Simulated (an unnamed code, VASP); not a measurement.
## Two plane-wave programs on Hg

```
Hg
1.0
     3.12194    0.00000    0.00000
    -1.56097    2.70368    0.00000
     0.00000    0.00000   10.50853
Hg
4
Direct
  0.00000 0.00000 0.00000
  0.00000 0.00000 0.50000
  0.33333 0.66667 0.25000
  0.66667 0.33333 0.75000
```

Alike in both runs: functional LDA; k mesh 11 × 11 × 3; occupations fermi-dirac, width 0.1 eV; no spin polarisation.

The unnamed code relaxed the structure, and its values are those at the end. VASP's run is a single point on that final structure, the one shown.

|  | VASP | unnamed code |
| --- | --- | --- |
| version | VASP 6.6.1 | unnamed code |
| potentials or method | VASP PAW LDA potentials, release 64 (Hg), cutoff 520 eV | plane waves (420 eV) with PAW, scalar-relativistic |
| valence electrons in the cell | 48 | 80 |

|  | VASP | unnamed code | unnamed code less VASP |
| --- | --- | --- | --- |
| pressure (GPa) | 0.6 | 0.0 | -0.61 |

LDA's correlation is that of Perdew and Zunger in VASP and of Perdew and Wang (1992) in the unnamed code. VASP's potentials hold 48 valence electrons a cell and the unnamed code's 80, so a difference there can come from the potentials and not from the codes.

Neither program's run includes spin-orbit coupling.

How long it took:

|  | unnamed code | VASP |
| --- | --- | --- |
| wall time | 14 s | not given |
| run on | 2 threads | 1 core |
| processor | Arm Neoverse V1 | Intel Xeon 6975P-C |
| launch command | not recorded | `mpirun -np 1 vasp_std > vasp.out` |

Each run was timed once on a host shared with other jobs, which can slow it. The unnamed code's time covers its whole relaxation, of 5 steps. The unnamed code was a development build. These times show the scale of the cost.
